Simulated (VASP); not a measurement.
A run of VASP 6.6.1 is set up as follows.

Contents of INCAR:

```
SYSTEM = ZrCo2P17
PREC     = Accurate       ! precision mode
ENCUT    = 400            ! plane-wave cutoff, eV
EDIFF    = 1E-6           ! SCF threshold, eV
ISMEAR   = -1             ! smearing method
SIGMA    = 0.1267         ! smearing width, eV
LREAL    = Auto         
LASPH    = .True.         ! aspherical terms in the spheres
NELM     = 120            ! most SCF steps
ALGO     = Normal         ! electronic algorithm
ISIF     = 2              ! what is computed and relaxed
LWAVE    = .False.        ! write WAVECAR
LCHARG   = .False.        ! write CHGCAR
GGA      = PE             ! functional
NBANDS   = 74             ! bands
ISYM     = -1           
GGA_COMPAT= .False.
```

Contents of KPOINTS:

```
explicit points
1
Reciprocal
  0.25000000   0.25000000   0.25000000 1
```

Contents of POSCAR:

```
ZrCo2P17
1.0
    6.2302900000     -0.0420620000     -0.1372180000
   -0.0420620000      6.5845580000     -0.0758190000
   -0.1372180000     -0.0758190000      6.5099230000
P Co Zr
17 2 1
Direct
    0.1076231873      0.8813276619      0.1110442044
    0.4074513296      0.0693282344      0.1089642771
    0.5392391723      0.6102311411      0.7229436409
    0.1667638396      0.9274887280      0.6485960384
    0.6866542233      0.8872092351      0.5079810677
    0.8778403631      0.1266723984      0.2292041970
    0.7041908630      0.3632677166      0.4505423884
    0.3294563662      0.8252509533      0.3846288267
    0.6541938197      0.8610375683      0.0135204633
    0.5042443217      0.2455224335      0.8425220487
    0.1547498797      0.3507068678      0.2203223775
    0.4371272027      0.5766630395      0.2051963956
    0.3819557598      0.2133793382      0.5266728060
    0.8483884801      0.0731327863      0.8228960658
    0.8865385721      0.5481849012      0.7112160744
   -0.0451596863      0.7155676312      0.4209641036
    0.1441947317      0.3382759196      0.8748373605
    0.1411190573      0.6851488336      0.8661613009
   -0.0399593646      0.2135093794      0.5713167304
    0.7813351515      0.4900211222      1.0773682205
```

Potentials or basis: VASP PAW PBE potentials, release 64 (P, Co, Zr_sv).

Command:

```sh
$ cat potpaw_PBE.64/P/POTCAR potpaw_PBE.64/Co/POTCAR potpaw_PBE.64/Zr_sv/POTCAR > POTCAR
$ mpirun -np 1 vasp_std > vasp.out
```

(1) Estimate the pressure.

(2) What does it give for the largest force?

(3) What does it give for the band gap on the k mesh?

Results:

(1) 20.9 GPa.

(2) 3.441 eV/Å.

(3) zero (an odd number of electrons rules out a gap without spin polarisation).

Caveat: the atoms stand as in a frame of molecular dynamics; the run has no spin polarisation.

Timing: the PBE single point behind this (20 atoms in its input) took 61 s of wall time on one MPI rank of Intel Xeon Platinum 8259CL (Skylake/Cascade Lake). The host was shared, so the time is rough.
